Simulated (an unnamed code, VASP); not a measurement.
**Two plane-wave programs on Bi**

```xyz
2
Lattice="4.5390 0.0000 0.0340 -2.2695 3.9309 -0.0170 0.0887 0.0000 11.8290" Properties=species:S:1:pos:R:3 pbc="T T T"
Bi    0.0222    2.6206    2.9572
Bi    2.3360    1.3103    8.8888
```

Change from the starting cell: strain +0.0150 x Voigt [0, 0, 0, 0, 1, 0], atoms carried along.

Alike in both runs: task single point; functional LDA; k mesh 12 × 12 × 4; occupations gaussian, width 0.15 eV; no spin polarisation.

```csv
,VASP,unnamed code
version,VASP 6.6.1,unnamed code
potentials or method,"VASP PAW LDA potentials, release 64 (Bi_d)","scalar-relativistic, plane waves, PAW"
plane-wave cutoff (eV),520,420
valence electrons in the cell,30,30
```

The unnamed code gave:

* gap on the k mesh at the Fermi level (eV): none
* pressure (GPa): -3.6
* traceless stress, the component that is largest in VASP (GPa): 3.15

Which values does VASP return?

gap on the k mesh at the Fermi level (eV): none; pressure (GPa): -3.6; traceless stress, the component that is largest in VASP (GPa): 3.16.

LDA's correlation is that of Perdew and Zunger in VASP and of Perdew and Wang (1992) in the unnamed code. A gap of «none» marks a metal or a gap that the smearing closes.

Spin-orbit coupling is off throughout.
